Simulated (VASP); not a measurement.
# GaSb (I-4m2) in VASP: further runs

GaSb is run at these levels: PBE; tasks: single point.

All numbers are computed with VASP 6.6.1; they aren't measurements. Logs are shortened: lines on timing, memory, paths and dates and some standing lists are left out, and cuts for length are marked.

## 1. The cell of the first run

Symmetry: I-4m2, No. 119, tetragonal system. The conventional cell has a = 4.377 Å, b = 4.377 Å, c = 6.307 Å, α = 90.00°, β = 90.00°, γ = 90.00°. Within 3.6 Å of Ga (site symmetry -4m2) lie 4 Sb at 2.70 Å. Within 3.6 Å of Sb (site symmetry -4m2) lie 4 Ga at 2.70 Å.

## 2. Single point, PBE (strained cell)

The input, INCAR:

```
PREC = Accurate
ENCUT = 500
EDIFF = 1E-6
ISMEAR = 0
SIGMA = 0.1
LREAL = F
LASPH = T
NELM = 120
ALGO = Normal
ISIF = 2
LWAVE = F
LCHARG = F
GGA = PE
NBANDS = 16
GGA_COMPAT = F
```

The input, KPOINTS:

```
Automatic mesh
0
Gamma
  10 10 10
```

The input, POSCAR:

```
GaSb
1.0
    0.0000000000      3.0951297359      3.1533818640
    3.0951297359      0.0000000000      3.1533818640
    3.0951297359      3.0951297359      0.0000000000
Ga Sb
1 1
Direct
    0.0000000000      0.0000000000      0.0000000000
    0.2500000000      0.2500000000      0.2500000000
```

Potentials or basis: VASP PAW PBE potentials, release 64 (Ga_d, Sb).

Started as:

```bash
$ cat potpaw_PBE.64/Ga_d/POTCAR potpaw_PBE.64/Sb/POTCAR > POTCAR
$ mpirun -np 1 vasp_std > vasp.out
```

OUTCAR:

```text
PREC = Accurate
   ENCUT = 500
   EDIFF = 1E-6
   ISMEAR = 0
   LREAL = F
   LASPH = T
   NELM = 120
   ISIF = 2
   GGA = PE

 ion  position               nearest neighbor table
   1  0.000  0.000  0.000-   2 2.70   2 2.70   2 2.70   2 2.70
   2  0.250  0.250  0.250-   1 2.70   1 2.70   1 2.70   1 2.70

  LATTYP: Found a body centered tetragonal cell.
 ALAT       =     4.3771744498
 C/A-ratio  =     1.4408298779

  Lattice vectors:

 A1 = (  -3.0951297359,   0.0000000000,   3.1533818640)
 A2 = (   3.0951297359,   0.0000000000,   3.1533818640)
 A3 = (   0.0000000000,   3.0951297359,  -3.1533818640)

Analysis of symmetry for initial positions (statically):
=====================================================================
 Subroutine PRICEL returns:
 Original cell was already a primitive cell.

 Routine SETGRP: Setting up the symmetry group for a
 body centered tetragonal supercell.

 Subroutine GETGRP returns: Found  8 space group operations
 (whereof  8 operations were pure point group operations)
 out of a pool of 16 trial point group operations.

The static configuration has the point symmetry D_2d.

Analysis of symmetry for dynamics (positions and initial velocities):
=====================================================================
 Subroutine PRICEL returns:
 Original cell was already a primitive cell.

 Routine SETGRP: Setting up the symmetry group for a
 body centered tetragonal supercell.

 Subroutine GETGRP returns: Found  8 space group operations
 (whereof  8 operations were pure point group operations)
 out of a pool of 16 trial point group operations.

The dynamic configuration has the point symmetry D_2d.

 Subroutine INISYM returns: Found  8 space group operations
 (whereof  8 operations are pure point group operations),
 and found     1 'primitive' translations

----------------------------------------------------------------------------------------

                                     Primitive cell

  volume of cell :      60.4177

  direct lattice vectors                    reciprocal lattice vectors
     0.000000000  3.095129736  3.153381864    -0.161544117  0.161544117  0.158559928
     3.095129736  0.000000000  3.153381864     0.161544117 -0.161544117  0.158559928
     3.095129736  3.095129736  0.000000000     0.161544117  0.161544117 -0.158559928

  length of vectors
     4.418556921  4.418556921  4.377174450     0.278090370  0.278090370  0.278090370

  position of ions in fractional coordinates (direct lattice)
     0.000000000  0.000000000  0.000000000
     0.250000000  0.250000000  0.250000000

  ion indices of the primitive-cell ions
   primitive index   ion index
                 1           1
                 2           2

----------------------------------------------------------------------------------------

 KPOINTS: Automatic mesh

Automatic generation of k-mesh.
 Grid dimensions read from file:
 generate k-points for:   10   10   10

 Generating k-lattice:

  Cartesian coordinates                     Fractional coordinates (reciprocal lattice)
    -0.016154412  0.016154412  0.015855993     0.100000000  0.000000000  0.000000000
     0.016154412 -0.016154412  0.015855993     0.000000000  0.100000000  0.000000000
     0.016154412  0.016154412 -0.015855993    -0.000000000 -0.000000000  0.100000000

  Length of vectors
     0.027809037  0.027809037  0.027809037

  Shift w.r.t. Gamma in fractional coordinates (k-lattice)
     0.000000000  0.000000000  0.000000000

 Subroutine IBZKPT returns following result:
 ===========================================

 Found    102 irreducible k-points:

 Following reciprocal coordinates:
            Coordinates               Weight
  0.000000  0.000000  0.000000      1.000000
  0.100000  0.000000  0.000000      8.000000
  0.200000  0.000000  0.000000      8.000000
  0.300000 -0.000000  0.000000      8.000000
  0.400000  0.000000  0.000000      8.000000
  0.500000 -0.000000  0.000000      4.000000
[... 16 lines left out ...]
  0.300000  0.300000  0.000000      2.000000
  0.400000  0.300000  0.000000      8.000000
 [... further k-points ...]
   k-points           NKPTS =    102   k-points in BZ     NKDIM =    102   number of bands    NBANDS=     16
   number of dos      NEDOS =    301   number of ions     NIONS =      2
   total plane-waves  NPLWV =  32768
   dimension x,y,z NGX =    32 NGY =   32 NGZ =   32
   dimension x,y,z NGXF=    64 NGYF=   64 NGZF=   64
   ions per type =               1   1
   NGX,Y,Z   is equivalent  to a cutoff of  12.04, 12.04, 12.15 a.u.
   NGXF,Y,Z  is equivalent  to a cutoff of  24.08, 24.08, 24.31 a.u.
 SYSTEM =  unknown system
   PREC   = accura    normal or accurate (medium, high low for compatibility)
   ISTART =      0    job   : 0-new  1-cont  2-samecut
   ICHARG =      2    charge: 1-file 2-atom 10-const
   ISPIN  =      1    spin polarized calculation?
   LNONCOLLINEAR =      F non collinear calculations
   LSORBIT =      F    spin-orbit coupling
   LASPH  =      T    aspherical Exc in radial PAW
   ENCUT  =  500.0 eV  36.75 Ry    6.06 a.u.   8.06  8.06  7.98*2*pi/ulx,y,z
   NELM   =    120;   NELMIN=  2; NELMDL= -5     # of ELM steps
   EDIFF  = 0.1E-05   stopping-criterion for ELM
   LREAL  =      F    real-space projection
   EDIFFG = 0.1E-04   stopping-criterion for IOM
   NSW    =      0    number of steps for IOM
   IBRION =     -1    ionic relax: 0-MD 1-quasi-New 2-CG
   NFREE  =      0    steps in history (QN), initial steepest desc. (CG)
   ISIF   =      2    stress and relaxation
   ISYM   =      2    0-nonsym 1-usesym 2-fastsym
   POTIM  = 0.5000    time-step for ionic-motion
   TEBEG  =    0.0;   TEEND  =   0.0 temperature during run
   PSTRESS=    0.0 pullay stress
   NELECT =      18.0000    total number of electrons
   NUPDOWN=      -1.0000    fix difference up-down
   EMIN   =  10.00;   EMAX   =-10.00  energy-range for DOS
   EFERMI =   0.00;   METHOD = LEGACY
   ISMEAR =     0;   SIGMA  =   0.10  broadening in eV -4-tet -1-fermi 0-gaus
   EFERMI_NEDOS =   21; number of points for ismear=-14 and -15
   IALGO  =     38    algorithm
   IMIX   =      4    mixing-type and parameters
     AMIX     =   0.40;   BMIX     =  1.00
     AMIX_MAG =   1.60;   BMIX_MAG =  1.00
  volume/ion in A,a.u.               =      30.21       203.86
  Fermi-wavevector in a.u.,A,eV,Ry     =   1.093396  2.066219 16.265973  1.195515
  Thomas-Fermi vector in A             =   2.229681
   LORBIT       =      0    0 simple, 1 ext, 2 COOP (PROOUT), +10 PAW based schemes
   GGA     = PE    functional components
   LHFCALC =     F    Hartree Fock is set to
   AEXX    =    0.0000 exact exchange contribution
   IVDW    =     0    specifies the selected vdW correction
   LEPSILON=     F    determine dielectric tensor
   LRPA    =     F    only Hartree local field effects (RPA)
 non-spin polarized calculation
 Gauss-broadening in eV      SIGMA  =   0.10
  energy-cutoff  :      500.00
  volume of cell :       60.42
 maximum number of plane-waves:      1560
   NGX = 17   NGY = 17   NGZ = 15

 number of electron      18.0000013 magnetization

 Free energy of the ion-electron system (eV)
  ---------------------------------------------------
  ext. energy  EPLUGINS =         0.00000000
  ---------------------------------------------------
  free energy    TOTEN  =        -7.36953965 eV

  energy without entropy =       -7.36937234  energy(sigma->0) =       -7.36945599

 E-fermi :   4.3836     XC(G=0):  -8.8562

 val. band max:        4.3699188825   @ k =   0.0000   0.0000   0.0000
 cond. band min:       4.6273015870   @ k =   0.5000  -0.0000   0.0000
 fundamental gap:      0.2573827045
 Fermi energy:         4.3836147807

 k-point     1 :       0.0000    0.0000    0.0000
  band No.  band energies     occupation
      1     -10.6035      2.00000
      2     -10.6008      2.00000
      3     -10.6008      2.00000
      4     -10.5611      2.00000
      5     -10.5585      2.00000
      6      -6.7793      2.00000
[... 8 lines left out ...]
     15      12.6683      0.00000
     16      12.9733      0.00000

 k-point     2 :       0.1000    0.0000    0.0000
  band No.  band energies     occupation
      1     -10.6043      2.00000
      2     -10.6011      2.00000
      3     -10.5998      2.00000
      4     -10.5612      2.00000
      5     -10.5585      2.00000
      6      -6.6833      2.00000
[... 8 lines left out ...]
     15      12.1172      0.00000
     16      12.3538      0.00000

 k-point     3 :       0.2000    0.0000    0.0000
  band No.  band energies     occupation
      1     -10.6094      2.00000
      2     -10.5990      2.00000
      3     -10.5974      2.00000
      4     -10.5615      2.00000
      5     -10.5586      2.00000
      6      -6.4045      2.00000
[... 8 lines left out ...]
     15      11.7806      0.00000
     16      11.9001      0.00000

 k-point     4 :       0.3000   -0.0000    0.0000
  band No.  band energies     occupation
      1     -10.6161      2.00000
      2     -10.5963      2.00000
      3     -10.5947      2.00000
      4     -10.5615      2.00000
      5     -10.5584      2.00000
      6      -5.9805      2.00000
[... 8 lines left out ...]
     15      12.1093      0.00000
     16      12.1169      0.00000
[... 324 lines left out ...]
 k-point    22 :      -0.2000    0.2000    0.0000
  band No.  band energies     occupation
      1     -10.6188      2.00000
      2     -10.5940      2.00000
      3     -10.5936      2.00000
      4     -10.5628      2.00000
      5     -10.5581      2.00000
      6      -5.8224      2.00000
[... 8 lines left out ...]
     15      12.9574      0.00000
     16      13.4742      0.00000

 k-point    23 :       0.3000    0.3000    0.0000
  band No.  band energies     occupation
      1     -10.6274      2.00000
      2     -10.5879      2.00000
      3     -10.5879      2.00000
      4     -10.5637      2.00000
      5     -10.5590      2.00000
      6      -5.7013      2.00000
[... 8 lines left out ...]
     15      14.0221      0.00000
     16      14.0709      0.00000

 k-point    24 :       0.4000    0.3000    0.0000
  band No.  band energies     occupation
      1     -10.6313      2.00000
      2     -10.5860      2.00000
      3     -10.5855      2.00000
      4     -10.5645      2.00000
      5     -10.5588      2.00000
      6      -5.3148      2.00000
[... 8 lines left out ...]
     15      14.4436      0.00000
     16      14.5536      0.00000

 [... further k-points ...]

------------------------ aborting loop because EDIFF is reached ----------------------------------------

  FORCE on cell =-STRESS in cart. coord.  units (eV):
  Direction    XX          YY          ZZ          XY          YZ          ZX
  --------------------------------------------------------------------------------------
  -------------------------------------------------------------------------------------
  Total        0.0044518      0.0044518     -0.2952610      0.0000000      0.0000000      0.0000000
  in kB        0.1180545      0.1180545     -7.8298302      0.0000000      0.0000000      0.0000000
  external PRESSURE =      -2.5312404 kB  Pullay stress =       0.0000000 kB

 VOLUME and BASIS-vectors are now :
 -----------------------------------------------------------------------------
  energy-cutoff  :      500.00
  volume of cell :       60.42
      direct lattice vectors                 reciprocal lattice vectors
     0.000000000  3.095129736  3.153381864    -0.161544117  0.161544117  0.158559928
     3.095129736  0.000000000  3.153381864     0.161544117 -0.161544117  0.158559928
     3.095129736  3.095129736  0.000000000     0.161544117  0.161544117 -0.158559928

 POSITION                                       TOTAL-FORCE (eV/Angst)
 -----------------------------------------------------------------------------------
      0.00000      0.00000      0.00000        -0.000000     -0.000000      0.000000
      1.54756      1.54756      1.57669         0.000000      0.000000      0.000000
 -----------------------------------------------------------------------------------
    total drift:                                0.000001      0.000001     -0.000001

  FREE ENERGIE OF THE ION-ELECTRON SYSTEM (eV)
  ---------------------------------------------------
  free  energy   TOTEN  =        -7.3695396489 eV

  energy  without entropy=       -7.3693723372  energy(sigma->0) =       -7.36945599
```

It took 49 s on 1 thread of Intel Xeon 8481C, shared host; peak memory 0.24 GiB.

Results:

- Free energy: -7.3695 eV
- Pressure: -0.3 GPa
- Band gap on the k mesh: zero (filled and empty bands touch)

Caveat: the cell differs from its parent crystal (strained cell); semilocal functionals underestimate gaps, and a narrow one can read as zero; spin-orbit coupling is left out, which moves the levels of the heavy elements.

## 3. Single point, PBE (strained cell)

The input, INCAR:

```
SYSTEM = GaSb
PREC = Accurate
ENCUT = 500
EDIFF = 1E-6
ISMEAR = 0
SIGMA = 0.1
LREAL = .False.
LASPH = .True.
NELM = 120
ALGO = Normal
ISIF = 2
LWAVE = .False.
LCHARG = .False.
GGA = PE
NBANDS = 16
GGA_COMPAT = .False.
```

The input, KPOINTS:

```
Automatic mesh
0
Gamma
  10 10 10
  0 0 0
```

The input, POSCAR:

```
GaSb
1.0
    0.0000000000      3.0939925492      3.1533818640
    3.0939925492      0.0000000000      3.1533818640
    3.0939925492      3.0939925492      0.0000000000
Ga Sb
1 1
Direct
    0.0000000000      0.0000000000      0.0000000000
    0.2500000000      0.2500000000      0.2500000000
```

Potentials or basis: VASP PAW PBE potentials, release 64 (Ga_d, Sb).

Started as:

```bash
$ cat potpaw_PBE.64/Ga_d/POTCAR potpaw_PBE.64/Sb/POTCAR > POTCAR
$ mpirun -np 1 vasp_std > vasp.out
```

Run time: 69 s. Hardware: 1 thread of Intel Xeon 8481C, shared host; peak memory 0.24 GiB.

Results (log left out):

- Free energy: -7.3695 eV
- Pressure: -0.2 GPa
- Band gap on the k mesh: zero (filled and empty bands touch)

Stress tensor (GPa, compression positive):
```
 0.05  0.00  0.00
 0.00  0.05  0.00
 0.00  0.00 -0.76
```

Levels at points of the mesh, in eV from the Fermi level:
| k point | band 5 | band 6 | band 7 | band 8 | band 9 | band 10 | band 11 | band 12 | band 13 | band 14 |
| --- | --- | --- | --- | --- | --- | --- | --- | --- | --- | --- |
| (0.00, 0.00, 0.00) | -14.94 | -11.17 | -0.39 | -0.12 | -0.01 | -0.01 | 2.72 | 2.72 | 2.78 | 5.71 |
| (0.50, 0.00, 0.00) | -14.94 | -9.68 | -6.16 | -1.19 | -1.05 | 0.24 | 3.65 | 3.74 | 6.45 | 8.95 |
| (0.50, 0.50, 0.00) | -14.94 | -8.96 | -6.68 | -2.37 | -2.37 | 1.00 | 1.37 | 8.27 | 8.27 | 9.53 |
| (0.50, 0.00, 0.50) | -14.94 | -8.90 | -6.60 | -2.49 | -2.47 | 0.86 | 1.26 | 8.27 | 8.29 | 9.58 |

Caveat: the cell differs from its parent crystal (strained cell); semilocal functionals underestimate gaps, and a narrow one can read as zero; spin-orbit coupling is left out, which moves the levels of the heavy elements.

The gap in the log of VASP goes by the Fermi energy; the results here count the filled bands.